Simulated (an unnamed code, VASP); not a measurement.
# One calculation of C, two programs

```
C
1.0
     4.05825    0.00000    0.00000
    -2.02912    3.51455    0.00000
     0.00000    0.00000    3.46919
C
9
Direct
  0.76400 0.28765 0.59769
  0.71235 0.47635 0.26436
  0.52365 0.23600 0.93102
  0.28765 0.76400 0.40231
  0.47635 0.71235 0.73564
  0.23600 0.52365 0.06898
  0.87097 0.00000 0.66667
  0.00000 0.87097 0.33333
  0.12903 0.12903 0.00000
```

Alike in both runs: task relaxation of cell and atoms; functional PBE; k mesh 6 × 6 × 6; occupations gaussian, width 0.1 eV; no spin polarisation.

|  | VASP | unnamed code |
| --- | --- | --- |
| version | VASP 6.6.1 | unnamed code |
| potentials or method | VASP PAW PBE potentials, release 64 (C), cutoff 600 eV | scalar-relativistic, plane waves, PAW |
| valence electrons in the cell | 36 | 36 |

|  | VASP | unnamed code | unnamed code less VASP |
| --- | --- | --- | --- |
| gap on the k mesh at the Fermi level, each at its own relaxed structure (eV) | none | none | - |
| relaxed volume (Å³/atom) | 6.43 | 6.42 | -0.009 |
| relaxed cell length with the largest relative difference (Å) | 4.292 | 4.287 | -0.0050 |

A gap of «none» marks a metal or a gap that the smearing closes.

Noted on VASP's run: the volume moved by over 15 %.

Cost of the runs:

|  | VASP | unnamed code |
| --- | --- | --- |
| wall time | not given | 67 s |
| run on | 1 core | 1 thread |
| processor | Intel Xeon 6975P-C (Granite Rapids) | Arm Neoverse V1 |
| launch command | `mpirun -np 1 vasp_std > vasp.out` | `dft run input.yaml --threads 1 --pin off --max-ram 2560MiB --backend cpu --events-out ev --progress --plain --runs-dir out` |

Each run was timed once on a shared host, so it is rough. The unnamed code's time covers its whole relaxation, of 11 steps. The unnamed code was a development build.
